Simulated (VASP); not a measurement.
Here is a VASP 6.6.1 calculation.

INCAR

```
SYSTEM = LiY3
  ALGO = Normal
  EDIFF = 1E-6
  ENCUT = 750
  GGA = LIBXC
  GGA_COMPAT = .FALSE.
  ISIF = 2
  ISMEAR = 0
  LASPH = .TRUE.
  LCHARG = .TRUE.
  LELF = .TRUE.
  LIBXC1 = GGA_X_B88
  LIBXC2 = GGA_C_PBE_SOL
  LREAL = .FALSE.
  LVHAR = .TRUE.
  LWAVE = .FALSE.
  NBANDS = 26
  NELM = 120
  PREC = Accurate
  SIGMA = 0.05
```

KPOINTS

```
k-points
0
G
  2 2 2
  0 0 0
```

The input POSCAR:

```
LiY3
1.0
    4.9197070000      0.0000000000      0.0000000000
    0.0000000000      4.9197070000      0.0000000000
    0.0000000000      0.0000000000      4.9197070000
Li Y
1 3
Direct
    0.0000000000      0.0000000000      0.0000000000
    0.5000000000      0.5000000000      0.0000000000
    0.5000000000      0.0000000000      0.5000000000
    0.0000000000      0.5000000000      0.5000000000
```

Potentials or basis: VASP PAW PBE potentials, release 64 (Li_sv, Y_sv).

Launch:

```bash
$ cat potpaw_PBE.64/Li_sv/POTCAR potpaw_PBE.64/Y_sv/POTCAR > POTCAR
$ mpirun -np 1 vasp_std > vasp.out
```

Predict the band gap on the k mesh.

zero (bands 18 and 19 overlap by 0.90 eV).

Predict the pressure.

-0.5 GPa.

Caveat: the k points lie up to 0.64 Å⁻¹ apart, too coarse for converged energies and pressures of a metal; the PAW data sets were made with another functional, which shifts forces and pressure a little.

Time and hardware: the VASP run behind this (4 atoms in its input) needed 32 s (wall time) on one MPI rank of Intel Xeon 6975P-C (Granite Rapids). The host was shared with other jobs, which can slow a run.
